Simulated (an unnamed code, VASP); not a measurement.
## SiHC: VASP beside the unnamed code

```
Si H C
1.0
     3.18484    0.00000    0.00000
    -1.59242    2.75815    0.00000
     0.00000    0.00000    6.69014
Si H C
2 2 2
Cartesian
  0.0000 0.0000 0.3241
  0.0000 0.0000 3.6692
  1.5924 0.9194 5.4441
  0.0000 1.8388 2.0990
  1.5924 0.9194 -0.1175
  0.0000 1.8388 3.2276
```

Change from the starting cell: species swapped into the NaSnN type (P6_3mc, No. 186).

Alike in both runs: functional PBE; k mesh 6 × 6 × 2; occupations gaussian, width 0.1 eV; no spin polarisation.

The unnamed code relaxed the structure, and its values are those at the end. VASP's run is a single point on that final structure, the one shown.

|  | VASP | unnamed code |
| --- | --- | --- |
| version | VASP 6.6.1 | unnamed code |
| potentials or method | VASP PAW PBE potentials, release 64 (Si, H, C), cutoff 600 eV | scalar-relativistic, plane waves, PAW |
| valence electrons in the cell | 18 | 18 |

VASP gave:

```
gap on the k mesh at the Fermi level (eV) : none
pressure (GPa)                            : -0.1
rms of the force components (eV/Å)        : 0.017
```

Problem. Estimate the unnamed code's values.

Solution. gap on the k mesh at the Fermi level (eV): none; pressure (GPa): 0.0; rms of the force components (eV/Å): 0.007.

A gap of «none» marks a metal or a gap that the smearing closes.

The k mesh is coarse, so the values compare programs but aren't converged.

Cost of the runs:

- unnamed code: 37 s of wall time on 1 thread of an Intel Xeon at 2.7 GHz, started by `dft run input.yaml --threads 1 --pin off --max-ram 2560MiB --backend cpu --events-out ev --progress --plain --runs-dir out`.

Each time is that of a single run on a host shared with other jobs, which can slow it. The unnamed code's time covers its whole relaxation, of 17 steps. The unnamed code was a development build.
